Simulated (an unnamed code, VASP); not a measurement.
## SnH: VASP beside the unnamed code

The input INCAR:

```
SYSTEM = SnH
PREC = Accurate ; ENCUT = 520
EDIFF = 1E-7 ; ISMEAR = 0
SIGMA = 0.01 ; LREAL = .False.
LASPH = .True. ; NELM = 100
ALGO = Normal ; ISIF = 2
LWAVE = .False. ; LCHARG = .False.
LDIPOL = .True. ; IDIPOL = 3
DIPOL = 0.5 0.5 0.309 ; GGA = PE
NBANDS = 23
```

The input KPOINTS:

```
regular mesh
0
Gamma
  6 6 1
  0 0 0
```

File POSCAR:

```
SnH
1.0
    4.6586366863      0.0000000000      0.0000000000
   -2.3293183432      4.0344977173      0.0000000000
    0.0000000000      0.0000000000     32.3669333360
Sn H
2 2
Direct
    0.3333333333      0.6666666667      0.3217239091
    0.6666666667      0.3333333333      0.2961906703
    0.3333333333      0.6666666667      0.3749236694
    0.6666666667      0.3333333333      0.2429909100
```

Input for the unnamed code:

```yaml
crystal:
  lattice:
    - [4.6586366863, 0.0, 0.0]
    - [-2.3293183432, 4.0344977173, 0.0]
    - [0.0, 0.0, 32.366933336]
  atoms:
    - { symbol: Sn, position: [0.3333333333, 0.6666666667, 0.3217239091] }
    - { symbol: Sn, position: [0.6666666667, 0.3333333333, 0.2961906703] }
    - { symbol: H, position: [0.3333333333, 0.6666666667, 0.3749236694] }
    - { symbol: H, position: [0.6666666667, 0.3333333333, 0.24299091] }
  periodic: [true, true, false]
kpoints:
  mp_grid: { grid: [6, 6, 1] }
  band_path:
    path: [[0.0, 0.0, 0.0], [0.5, 0.0, 0.0], [0.3333333333, 0.3333333333, 0.0]]
    npoints: 1
hamiltonian:
  xc: pbe
scf:
  occupations: { method: fixed }
  n_extra_bands: 5
output:
  forces: true
  stress: true
  eigenvalues: true
```

Alike in both runs: task single point; functional PBE; k mesh 6 × 6 × 1; no spin polarisation.

|  | VASP | unnamed code |
| --- | --- | --- |
| version | VASP 6.6.1 | unnamed code |
| potentials or method | VASP PAW PBE potentials, release 64 (Sn_d, H) | plane waves, PAW |
| plane-wave cutoff (eV) | 520 | 420 |
| occupations | gaussian, width 0.01 eV | fixed |
| valence electrons in the cell | 30 | 30 |

The unnamed code gave:

* gap on the k mesh at the Fermi level (eV): 0.57
* rms of the force components (eV/Å): 0.074

What did VASP give for the same quantities?

gap on the k mesh at the Fermi level (eV): 0.57; rms of the force components (eV/Å): 0.064.

Atom by atom the forces differ by 0.011 eV/Å (rms over components).

How long it took:

- unnamed code: 5.3 s of wall time on 2 threads of an Arm Neoverse V1, started by `dft run input.yaml --threads 2 --pin off --max-ram 2764MiB --backend cpu --events-out ev --progress --plain --runs-dir out`.

Each time is that of a single run on a shared host, so it is rough. A time includes anything else that the run computed. The unnamed code was a development build. These times show the scale of the cost.
